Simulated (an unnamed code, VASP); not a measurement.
Two plane-wave programs on Ir

```
Ir
1.0
     1.77554   -2.51643    4.78160
     1.22298   -2.37363   -4.53500
     2.71726    4.72769    0.09410
Ir
8
Direct
  0.11831 0.35041 0.39932
  0.61116 0.76230 0.39071
  0.94356 0.34458 0.73429
  0.50005 0.75506 0.84530
  0.44626 0.11442 0.08887
  0.00730 0.78564 0.17184
  0.48846 0.24288 0.63735
  0.88489 0.64471 0.73232
```

Change from the starting cell: all atoms moved at random (sigma 0.3 Å a component), cell strained at random (sigma 0.05).

Alike in both runs: task single point; functional PBE; k mesh 6 × 6 × 6; occupations gaussian, width 0.15 eV; no spin polarisation.

|  | VASP | unnamed code |
| --- | --- | --- |
| version | VASP 6.6.1 | unnamed code |
| potentials or method | VASP PAW PBE potentials, release 64 (Ir_sv_GW) | scalar-relativistic, plane waves, PAW |
| plane-wave cutoff (eV) | 560 | 420 |
| valence electrons in the cell | 136 | 136 |

The unnamed code gave:

- gap on the k mesh at the Fermi level (eV): none
- pressure (GPa): 82.4
- traceless stress, the component that is largest in VASP (GPa): 45.28
- rms of the force components (eV/Å): 16.031

Task: Which values does VASP return?

Result: gap on the k mesh at the Fermi level (eV): none; pressure (GPa): 82.0; traceless stress, the component that is largest in VASP (GPa): 46.88; rms of the force components (eV/Å): 16.447.

Atom by atom the forces differ by 0.434 eV/Å (rms over components). A gap of «none» marks a metal or a gap that the smearing closes. Both programs put the cell under a high pressure, so it lies far from rest at this level. With one functional, cell and mesh, what is left measures potentials, basis and numerics.

Neither program's run includes spin-orbit coupling. Noted on VASP's run: the cell as given lies far from equilibrium.

Cost of the runs:

- unnamed code: 75 s of wall time on 1 thread of an Intel Xeon at 2.7 GHz, started by `dft run input.yaml --threads 1 --pin off --max-ram 2560MiB --backend cpu --events-out ev --progress --plain --runs-dir out`.

Each run was timed once on a host shared with other jobs, which can slow it. A run may also have computed things that aren't shown. The unnamed code was a development build.
